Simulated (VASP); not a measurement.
# HfN (I4/mmm) in VASP: notebook

Runs on HfN. Level: PBE. Tasks: single point.

All numbers are computed with VASP 6.6.1; they aren't measurements. Logs are shortened: lines on timing, memory, paths and dates and some standing lists are left out, and cuts for length are marked.

## Step 1: The cell of the first run

It takes space group I4/mmm (No. 139, tetragonal). Conventional cell: a = 2.927 Å, b = 2.927 Å, c = 5.382 Å, α = 90.00°, β = 90.00°, γ = 90.00°. Within 2.7 Å of Hf (site symmetry 4/mmm) lie 6 N at 2.07 to 2.69 Å. N (site symmetry 4/mmm) has 6 Hf at 2.07 to 2.69 Å within 2.7 Å.

## Step 2: Single point, PBE

File INCAR:

```
SYSTEM = HfN
  ALGO = Normal
  EDIFF = 1E-6
  ENCUT = 520
  GGA = PE
  ISIF = 2
  ISMEAR = 0
  LASPH = .TRUE.
  LCHARG = .TRUE.
  LELF = .TRUE.
  LREAL = .FALSE.
  LVHAR = .TRUE.
  LWAVE = .FALSE.
  NBANDS = 14
  NELM = 60
  PREC = Accurate
  SIGMA = 0.1
```

File KPOINTS:

```
k-points
0
G
  20 20 20
  0 0 0
```

File POSCAR:

```
HfN
1.0
    0.0000000000      2.0698320789      2.6907817025
    2.0698320789      0.0000000000      2.6907817025
    2.0698320789      2.0698320789      0.0000000000
Hf N
1 1
Direct
    0.0000000000      0.0000000000      0.0000000000
    0.5000000000      0.5000000000      0.5000000000
```

Potentials or basis: VASP PAW PBE potentials, release 64 (Hf_pv, N).

Command:

```sh
$ cat potpaw_PBE.64/Hf_pv/POTCAR potpaw_PBE.64/N/POTCAR > POTCAR
$ mpirun -np 1 vasp_std > vasp.out
```

OUTCAR:

```text
SYSTEM = HfN
   EDIFF = 1E-6
   ENCUT = 520
   GGA = PE
   ISIF = 2
   ISMEAR = 0
   LASPH = .TRUE.
   LREAL = .FALSE.
   NELM = 60
   PREC = Accurate

 ion  position               nearest neighbor table
   1  0.000  0.000  0.000-   2 2.07   2 2.07   2 2.07   2 2.07   2 2.69   2 2.69
   2  0.500  0.500  0.500-   1 2.07   1 2.07   1 2.07   1 2.07   1 2.69   1 2.69

  LATTYP: Found a body centered tetragonal cell.
 ALAT       =     2.9271845978
 C/A-ratio  =     1.8384776310

  Lattice vectors:

 A1 = (  -2.0698320789,   0.0000000000,   2.6907817025)
 A2 = (   2.0698320789,   0.0000000000,   2.6907817025)
 A3 = (   0.0000000000,   2.0698320789,  -2.6907817025)

Analysis of symmetry for initial positions (statically):
=====================================================================
 Subroutine PRICEL returns:
 Original cell was already a primitive cell.

 Routine SETGRP: Setting up the symmetry group for a
 body centered tetragonal supercell.

 Subroutine GETGRP returns: Found 16 space group operations
 (whereof 16 operations were pure point group operations)
 out of a pool of 16 trial point group operations.

The static configuration has the point symmetry D_4h.

Analysis of symmetry for dynamics (positions and initial velocities):
=====================================================================
 Subroutine PRICEL returns:
 Original cell was already a primitive cell.

 Routine SETGRP: Setting up the symmetry group for a
 body centered tetragonal supercell.

 Subroutine GETGRP returns: Found 16 space group operations
 (whereof 16 operations were pure point group operations)
 out of a pool of 16 trial point group operations.

The dynamic configuration has the point symmetry D_4h.

 Subroutine INISYM returns: Found 16 space group operations
 (whereof 16 operations are pure point group operations),
 and found     1 'primitive' translations

----------------------------------------------------------------------------------------

                                     Primitive cell

  volume of cell :      23.0557

  direct lattice vectors                    reciprocal lattice vectors
     0.000000000  2.069832079  2.690781702    -0.241565490  0.241565490  0.185819608
     2.069832079  0.000000000  2.690781702     0.241565490 -0.241565490  0.185819608
     2.069832079  2.069832079  0.000000000     0.241565490  0.241565490 -0.185819608

  length of vectors
     3.394777019  3.394777019  2.927184598     0.388891628  0.388891628  0.388891628

  position of ions in fractional coordinates (direct lattice)
     0.000000000  0.000000000  0.000000000
     0.500000000  0.500000000  0.500000000

  ion indices of the primitive-cell ions
   primitive index   ion index
                 1           1
                 2           2

----------------------------------------------------------------------------------------

 KPOINTS: k-points

Automatic generation of k-mesh.
 Grid dimensions read from file:
 generate k-points for:   20   20   20

 Generating k-lattice:

  Cartesian coordinates                     Fractional coordinates (reciprocal lattice)
    -0.012078274  0.012078274  0.009290980     0.050000000  0.000000000  0.000000000
     0.012078274 -0.012078274  0.009290980     0.000000000  0.050000000  0.000000000
     0.012078274  0.012078274 -0.009290980     0.000000000  0.000000000  0.050000000

  Length of vectors
     0.019444581  0.019444581  0.019444581

  Shift w.r.t. Gamma in fractional coordinates (k-lattice)
     0.000000000  0.000000000  0.000000000

 Subroutine IBZKPT returns following result:
 ===========================================

 Found    641 irreducible k-points:

 Following reciprocal coordinates:
            Coordinates               Weight
  0.000000  0.000000  0.000000      1.000000
  0.050000 -0.000000  0.000000      8.000000
  0.100000 -0.000000  0.000000      8.000000
  0.150000 -0.000000  0.000000      8.000000
  0.200000 -0.000000  0.000000      8.000000
  0.250000 -0.000000  0.000000      8.000000
[... 16 lines left out ...]
 -0.400000  0.050000  0.000000      8.000000
 -0.350000  0.050000  0.000000      8.000000
 [... further k-points ...]
   k-points           NKPTS =    641   k-points in BZ     NKDIM =    641   number of bands    NBANDS=     14
   number of dos      NEDOS =    301   number of ions     NIONS =      2
   total plane-waves  NPLWV =  18816
   dimension x,y,z NGX =    28 NGY =   28 NGZ =   24
   dimension x,y,z NGXF=    56 NGYF=   56 NGZF=   48
   ions per type =               1   1
   NGX,Y,Z   is equivalent  to a cutoff of  13.71, 13.71, 13.63 a.u.
   NGXF,Y,Z  is equivalent  to a cutoff of  27.42, 27.42, 27.26 a.u.
 SYSTEM =  HfN
   PREC   = accura    normal or accurate (medium, high low for compatibility)
   ISTART =      0    job   : 0-new  1-cont  2-samecut
   ICHARG =      2    charge: 1-file 2-atom 10-const
   ISPIN  =      1    spin polarized calculation?
   LNONCOLLINEAR =      F non collinear calculations
[... 29 lines left out ...]
   GGA     = PE    functional components
   LHFCALC =     F    Hartree Fock is set to
   AEXX    =    0.0000 exact exchange contribution
   IVDW    =     0    specifies the selected vdW correction
   LEPSILON=     F    determine dielectric tensor
   LRPA    =     F    only Hartree local field effects (RPA)
 non-spin polarized calculation
 Gauss-broadening in eV      SIGMA  =   0.10
  energy-cutoff  :      520.00
  volume of cell :       23.06
 maximum number of plane-waves:       639
 NGX is ok and might be reduce to    28

 number of electron      15.0000000 magnetization

 Free energy of the ion-electron system (eV)
  ---------------------------------------------------
  ext. energy  EPLUGINS =         0.00000000
  ---------------------------------------------------
  free energy    TOTEN  =       -20.54524117 eV

  energy without entropy =      -20.54216598  energy(sigma->0) =      -20.54370358

 E-fermi :   8.1678     XC(G=0): -12.6141

 val. band max:        8.1658820492   @ k =  -0.3000   0.2000   0.4500
 cond. band min:       8.1740021545   @ k =  -0.4000   0.0500   0.3000
 fundamental gap:      0.0081201053
 Fermi energy:         8.1677847763

 k-point     1 :       0.0000    0.0000    0.0000
  band No.  band energies     occupation
      1     -22.8052      2.00000
      2     -22.4554      2.00000
      3     -22.4554      2.00000
      4      -9.3881      2.00000
      5       4.7171      2.00000
      6       5.6917      2.00000
      7       5.7120      2.00000
      8       5.7120      2.00000
      9       6.2497      2.00000
     10       9.5207      0.00000
     11       9.5207      0.00000
     12      12.2152      0.00000
     13      14.3523      0.00000
     14      18.6785      0.00000

 k-point     2 :       0.0500   -0.0000    0.0000
  band No.  band energies     occupation
      1     -22.8097      2.00000
      2     -22.4911      2.00000
      3     -22.4525      2.00000
      4      -9.3169      2.00000
      5       4.4442      2.00000
      6       5.3164      2.00000
      7       5.5314      2.00000
      8       5.9569      2.00000
      9       6.5943      2.00000
     10       9.5486      0.00000
     11       9.5723      0.00000
     12      12.4715      0.00000
     13      14.5047      0.00000
     14      18.8870      0.00000

 k-point     3 :       0.1000   -0.0000    0.0000
  band No.  band energies     occupation
      1     -22.8247      2.00000
      2     -22.5911      2.00000
      3     -22.4442      2.00000
      4      -9.1098      2.00000
      5       3.9234      2.00000
      6       4.6770      2.00000
      7       5.0677      2.00000
      8       6.4466      2.00000
      9       7.1254      2.00000
     10       9.6445      0.00000
     11       9.7227      0.00000
     12      13.1623      0.00000
     13      14.9263      0.00000
     14      19.4692      0.00000
[... 324 lines left out ...]
 k-point    23 :      -0.4000    0.0500    0.0000
  band No.  band energies     occupation
      1     -23.7509      2.00000
      2     -22.9114      2.00000
      3     -22.3359      2.00000
      4      -6.1681      2.00000
      5      -0.3866      2.00000
      6       1.6265      2.00000
      7       1.8074      2.00000
      8      10.4176      0.00000
      9      11.7314      0.00000
     10      11.9784      0.00000
     11      13.2949      0.00000
     12      14.9413      0.00000
     13      20.4915      0.00000
     14      20.6076      0.00000

 k-point    24 :      -0.3500    0.0500    0.0000
  band No.  band energies     occupation
      1     -23.6616      2.00000
      2     -22.8948      2.00000
      3     -22.3423      2.00000
      4      -6.5050      2.00000
      5       0.0630      2.00000
      6       1.8359      2.00000
      7       1.9998      2.00000
      8       9.5144      0.00000
      9      11.3221      0.00000
     10      11.6256      0.00000
     11      12.5283      0.00000
     12      16.0340      0.00000
     13      19.7697      0.00000
     14      20.4888      0.00000

 [... further k-points ...]

------------------------ aborting loop because EDIFF is reached ----------------------------------------

  FORCE on cell =-STRESS in cart. coord.  units (eV):
  Direction    XX          YY          ZZ          XY          YZ          ZX
  --------------------------------------------------------------------------------------
  -------------------------------------------------------------------------------------
  Total       10.3144393     10.3144393     -1.9591336      0.0000000      0.0000000      0.0000000
  in kB      716.7662047    716.7662047   -136.1431976      0.0000000      0.0000000      0.0000000
  external PRESSURE =     432.4630706 kB  Pullay stress =       0.0000000 kB

 VOLUME and BASIS-vectors are now :
 -----------------------------------------------------------------------------
  energy-cutoff  :      520.00
  volume of cell :       23.06
      direct lattice vectors                 reciprocal lattice vectors
     0.000000000  2.069832079  2.690781702    -0.241565490  0.241565490  0.185819608
     2.069832079  0.000000000  2.690781702     0.241565490 -0.241565490  0.185819608
     2.069832079  2.069832079  0.000000000     0.241565490  0.241565490 -0.185819608

 POSITION                                       TOTAL-FORCE (eV/Angst)
 -----------------------------------------------------------------------------------
      0.00000      0.00000      0.00000         0.000000     -0.000000      0.000000
      2.06983      2.06983      2.69078        -0.000000      0.000000     -0.000000
 -----------------------------------------------------------------------------------
    total drift:                                0.000000      0.000000      0.000000

  FREE ENERGIE OF THE ION-ELECTRON SYSTEM (eV)
  ---------------------------------------------------
  free  energy   TOTEN  =       -20.5452411725 eV

  energy  without entropy=      -20.5421659817  energy(sigma->0) =      -20.54370358
```

It took 2.5 min on 1 thread of Intel Xeon Platinum 8259CL at 2.50GHz (Skylake/Cascade Lake), shared host; peak memory 0.34 GiB.

What came out:

```
Free energy            : -20.5452 eV
Pressure               : 43.2 GPa
Band gap on the k mesh : zero (an odd number of electrons rules out a gap without spin polarisation)
```

Stress tensor (GPa, compression positive):
```
 71.68   0.00   0.00
  0.00  71.68   0.00
  0.00   0.00 -13.61
```

Levels at points of the mesh, in eV from the Fermi level:
```tsv
k point	band 5	band 6	band 7	band 8	band 9	band 10
(0.00, 0.00, 0.00)	-3.45	-2.48	-2.46	-2.46	-1.92	1.35
(0.50, 0.00, 0.00)	-8.81	-6.66	-6.43	3.84	3.88	4.07
(0.50, 0.50, 0.00)	-6.39	-3.36	-2.74	-2.74	4.71	5.37
(0.50, 0.00, 0.50)	-4.08	-4.02	-3.40	-3.12	2.50	3.13
```

Caveat: the stress differs along the axes, from -14 to 72 GPa; spin-orbit coupling is left out, which moves the levels of the heavy elements; an odd number of electrons without spin polarisation forces a metal; a magnetic or distorted state may lie lower.

## Step 3: Single point, PBE

File INCAR:

```
  ALGO = Normal
  EDIFF = 1E-6
  ENCUT = 520
  GGA = PE
  ISIF = 2
  ISMEAR = 0
  LASPH = True
  LCHARG = False
  LREAL = False
  LWAVE = False
  NBANDS = 14
  NELM = 80
  PREC = Accurate
  SIGMA = 0.1
```

File KPOINTS:

```
k-points
0
Gamma
  20 20 20
```

File POSCAR:

```
HfN
1.0
    0.0000000000      2.3226670296      2.1368536672
    2.3226670296      0.0000000000      2.1368536672
    2.3226670296      2.3226670296      0.0000000000
Hf N
1 1
Direct
    0.0000000000      0.0000000000      0.0000000000
    0.5000000000      0.5000000000      0.5000000000
```

Potentials or basis: VASP PAW PBE potentials, release 64 (Hf_pv, N).

Command:

```sh
$ cat potpaw_PBE.64/Hf_pv/POTCAR potpaw_PBE.64/N/POTCAR > POTCAR
$ mpirun -np 1 vasp_std > vasp.out
```

Wall time 82 s (1 thread of Intel Xeon Platinum 8259CL at 2.50GHz (Skylake/Cascade Lake), shared host); peak memory 0.32 GiB.

The run converged. Its results:

| Property | Result |
| --- | --- |
| Free energy | -21.5734 eV |
| Pressure | 7.7 GPa |
| Band gap on the k mesh | zero (an odd number of electrons rules out a gap without spin polarisation) |

Stress tensor (GPa, compression positive):
```
-8.30  0.00  0.00
 0.00 -8.30  0.00
 0.00  0.00 39.83
```

Levels at points of the mesh, in eV from the Fermi level:
| k point | band 4 | band 5 | band 6 | band 7 | band 8 | band 9 | band 10 | band 11 | band 12 | band 13 |
| --- | --- | --- | --- | --- | --- | --- | --- | --- | --- | --- |
| (0.00, 0.00, 0.00) | -17.57 | -3.21 | -3.21 | -2.73 | -0.63 | -0.63 | 0.27 | 0.56 | 1.32 | 3.93 |
| (0.50, 0.00, 0.00) | -14.76 | -8.93 | -6.31 | -6.27 | 3.06 | 3.74 | 4.10 | 4.32 | 7.84 | 9.12 |
| (0.50, 0.50, 0.00) | -16.46 | -4.78 | -4.00 | -3.99 | -3.99 | 4.14 | 5.46 | 5.46 | 5.53 | 8.80 |
| (0.50, 0.00, 0.50) | -16.52 | -5.72 | -3.79 | -3.72 | -3.32 | 3.44 | 4.93 | 5.94 | 6.20 | 7.98 |

Caveat: the stress differs along the axes, from -8 to 40 GPa; spin-orbit coupling is left out, which moves the levels of the heavy elements; an odd number of electrons without spin polarisation forces a metal; a magnetic or distorted state may lie lower.

## Step 4: Single point, PBE

File INCAR:

```
SYSTEM = HfN
ALGO = Normal ; EDIFF = 1E-6
ENCUT = 520 ; GGA = PE
ISIF = 2 ; ISMEAR = 0
LASPH = .True. ; LCHARG = .True.
LELF = .True. ; LREAL = .False.
LVHAR = .True. ; LWAVE = .False.
NBANDS = 14 ; NELM = 100
PREC = Accurate ; SIGMA = 0.1
```

File KPOINTS:

```
k-points
0
Gamma
  20 20 20
  0 0 0
```

File POSCAR:

```
HfN
1.0
    0.0000000000      2.1883595026      2.4071954529
    2.1883595026      0.0000000000      2.4071954529
    2.1883595026      2.1883595026      0.0000000000
Hf N
1 1
Direct
    0.0000000000      0.0000000000      0.0000000000
    0.5000000000      0.5000000000      0.5000000000
```

Command:

```sh
$ cat potpaw_PBE.64/Hf_pv/POTCAR potpaw_PBE.64/N/POTCAR > POTCAR
$ mpirun -np 1 vasp_std > vasp.out
```

It took 85 s on 1 thread of Intel Xeon Platinum 8259CL at 2.50GHz (Skylake/Cascade Lake), shared host; peak memory 0.32 GiB.

The run converged. Its results:

```yaml
Free_energy: -21.5548 eV
Pressure: 8.7 GPa
Band_gap_on_the_k_mesh: zero (an odd number of electrons rules out a gap without spin polarisation)
```

Stress tensor (GPa, compression positive):
```
 22.74   0.00   0.00
  0.00  22.74   0.00
  0.00   0.00 -19.44
```

Levels at points of the mesh, in eV from the Fermi level:
```tsv
k point	band 6	band 7	band 8	band 9	band 10	band 11
(0.00, 0.00, 0.00)	-2.90	-2.90	-1.04	-0.12	0.06	0.06
(0.50, 0.00, 0.00)	-6.34	-6.24	3.31	3.50	4.16	4.29
(0.50, 0.50, 0.00)	-3.68	-3.43	-3.43	4.13	5.42	5.42
(0.50, 0.00, 0.50)	-4.01	-3.86	-3.62	3.41	4.69	6.24
```

Caveat: the stress differs along the axes, from -19 to 23 GPa; spin-orbit coupling is left out, which moves the levels of the heavy elements; an odd number of electrons without spin polarisation forces a metal; a magnetic or distorted state may lie lower.

## Step 5: Single point, PBE

File INCAR:

```
  ALGO = Normal
  EDIFF = 1E-6
  ENCUT = 520
  GGA = PE
  ISIF = 2
  ISMEAR = 0
  LASPH = True
  LCHARG = True
  LELF = True
  LREAL = False
  LVHAR = True
  LWAVE = False
  NBANDS = 14
  NELM = 80
  PREC = Accurate
  SIGMA = 0.1
```

File KPOINTS:

```
k-points
0
Gamma
  20 20 20
```

File POSCAR:

```
HfN
1.0
    0.0000000000      2.6078250059      1.6950862538
    2.6078250059      0.0000000000      1.6950862538
    2.6078250059      2.6078250059      0.0000000000
Hf N
1 1
Direct
    0.0000000000      0.0000000000      0.0000000000
    0.5000000000      0.5000000000      0.5000000000
```

Command:

```sh
$ cat potpaw_PBE.64/Hf_pv/POTCAR potpaw_PBE.64/N/POTCAR > POTCAR
$ mpirun -np 1 vasp_std > vasp.out
```

Run time: 2.2 min. Hardware: 1 thread of Intel Xeon Platinum 8259CL at 2.50GHz (Skylake/Cascade Lake), shared host; peak memory 0.32 GiB.

Results (log left out):

```yaml
Free_energy: -14.3628 eV
Pressure: 131.4 GPa
Band_gap_on_the_k_mesh: zero (an odd number of electrons rules out a gap without spin polarisation)
```

Stress tensor (GPa, compression positive):
```
 -0.38   0.00   0.00
  0.00  -0.38   0.00
  0.00   0.00 394.83
```

Levels at points of the mesh, in eV from the Fermi level:
```tsv
k point	band 4	band 5	band 6	band 7	band 8	band 9	band 10	band 11
(0.00, 0.00, 0.00)	-18.55	-4.38	-4.38	-4.36	-0.99	-0.52	-0.52	1.10
(0.50, 0.00, 0.00)	-12.52	-9.38	-8.56	-8.10	1.63	3.46	4.48	5.15
(0.50, 0.50, 0.00)	-18.05	-5.22	-5.22	-4.52	0.54	4.26	4.26	5.54
(0.50, 0.00, 0.50)	-18.10	-6.52	-4.55	-2.14	-0.76	0.97	3.17	5.03
```

Caveat: the stress differs along the axes, from -0 to 395 GPa; spin-orbit coupling is left out, which moves the levels of the heavy elements; an odd number of electrons without spin polarisation forces a metal; a magnetic or distorted state may lie lower.

## Step 6: Summary

| cell | gap on the mesh (eV) | pressure (GPa) |
| --- | --- | --- |
| a = 3.395, b = 3.395, c = 2.927 Å, angles 64.5, 64.5, 51.1°, 2 atoms | none | 43.2 |
| a = 3.156, b = 3.156, c = 3.285 Å, angles 58.6, 58.6, 62.7°, 2 atoms | none | 7.7 |
| a = 3.253, b = 3.253, c = 3.095 Å, angles 61.6, 61.6, 56.8°, 2 atoms | none | 8.7 |
| a = 3.110, b = 3.110, c = 3.688 Å, angles 53.6, 53.6, 72.7°, 2 atoms | none | 131.4 |

Alike in all rows: task single point; level PBE; potentials or basis VASP PAW PBE potentials, release 64 (Hf_pv, N); no spin polarisation; k mesh 20 × 20 × 20; cutoff (eV) 520; smearing gaussian 0.1 eV.

Caveats: spin-orbit coupling is left out, which moves the levels of the heavy elements; an odd number of electrons without spin polarisation forces a metal; a magnetic or distorted state may lie lower; the stress differs along the axes, from -14 to 72 GPa (at least some runs); the stress differs along the axes, from -8 to 40 GPa (at least some runs); the stress differs along the axes, from -19 to 23 GPa (at least some runs); the stress differs along the axes, from -0 to 395 GPa (at least some runs).

Total energies depend on the potentials used, so only differences within one code and one set of settings carry meaning.

The gap in the log of VASP goes by the Fermi energy; the results here count the filled bands.